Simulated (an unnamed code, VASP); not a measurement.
SrTiO3 in VASP and in the unnamed code

File POSCAR:

```
SrTiO3
1.0
    3.8673804516      0.0000000000      0.0000000000
    0.0000000000      3.8673804516      0.0000000000
    0.0000000000      0.0000000000      3.8673804516
Sr Ti O
1 1 3
Direct
    0.5000000000      0.5000000000      0.5000000000
    0.0000000000      0.0000000000      0.0000000000
    0.5000000000      0.0000000000      0.0000000000
    0.0000000000      0.5000000000      0.0000000000
    0.0000000000      0.0000000000      0.5000000000
```

File INCAR.step1:

```
PREC = Accurate
ENCUT = 520
ISMEAR = 0
SIGMA = 0.02
LREAL = F
LASPH = T
NELM = 60
NBANDS = 28
GGA = PE
ALGO = Normal
EDIFF = 1E-4
LWAVE = T
LCHARG = F
```

The input INCAR.step2:

```
PREC = Accurate
ENCUT = 520
EDIFF = 1E-6
ISMEAR = 0
SIGMA = 0.02
LREAL = F
LASPH = T
NELM = 60
ALGO = Normal
ISIF = 2
LWAVE = F
LCHARG = F
METAGGA = R2SCAN
LMIXTAU = T
NBANDS = 28
ISTART = 1
```

File KPOINTS:

```
Automatic mesh
0
Gamma
  8 8 8
```

Input for the unnamed code:

```yaml
crystal:
  lattice:
    - [3.8673804516, 0.0, 0.0]
    - [0.0, 3.8673804516, 0.0]
    - [0.0, 0.0, 3.8673804516]
  atoms:
    - { symbol: Sr, position: [0.5, 0.5, 0.5] }
    - { symbol: Ti, position: [0.0, 0.0, 0.0] }
    - { symbol: O, position: [0.5, 0.0, 0.0] }
    - { symbol: O, position: [0.0, 0.5, 0.0] }
    - { symbol: O, position: [0.0, 0.0, 0.5] }
basis:
  ecutwfc: 500
kpoints:
  mp_grid: { grid: [8, 8, 8] }
hamiltonian:
  xc: r2scan
scf:
  occupations: { method: gaussian, width: 0.02 }
output:
  forces: true
  stress: true
  eigenvalues: true
```

Alike in both runs: task single point; functional r2SCAN; k mesh 8 × 8 × 8; occupations gaussian, width 0.02 eV; no spin polarisation.

|  | VASP | unnamed code |
| --- | --- | --- |
| version | VASP 6.6.1 | unnamed code |
| potentials or method | VASP PAW PBE potentials, release 64 (Sr_sv, Ti_sv, O) | scalar-relativistic, plane waves, PAW |
| plane-wave cutoff (eV) | 520 | 500 |
| valence electrons in the cell | 40 | 40 |

|  | VASP | unnamed code | unnamed code less VASP |
| --- | --- | --- | --- |
| gap on the k mesh at the Fermi level (eV) | 2.34 | 2.33 | -0.010 |
| least direct gap on the mesh (eV) | 2.71 | 2.68 | -0.029 |
| pressure (GPa) | 7.2 | 6.2 | -1.01 |

VASP's potentials were made for PBE, not for r2SCAN.

Time and hardware:

|  | VASP | unnamed code |
| --- | --- | --- |
| wall time | not given | 1.5 s |
| run on | 1 core | 2 threads |
| processor | Intel Xeon 8259CL | AMD EPYC 9R45 (Zen 5) |
| launch command | `mpirun -np 1 vasp_std > vasp.out` | `dft run input.yaml --threads 2 --pin off --max-ram 5120MiB --backend cpu --events-out ev --progress --plain --runs-dir out` |

Each time is that of a single run on a shared host, so it is rough. A time includes anything else that the run computed. The unnamed code was a development build. These times show the scale of the cost.
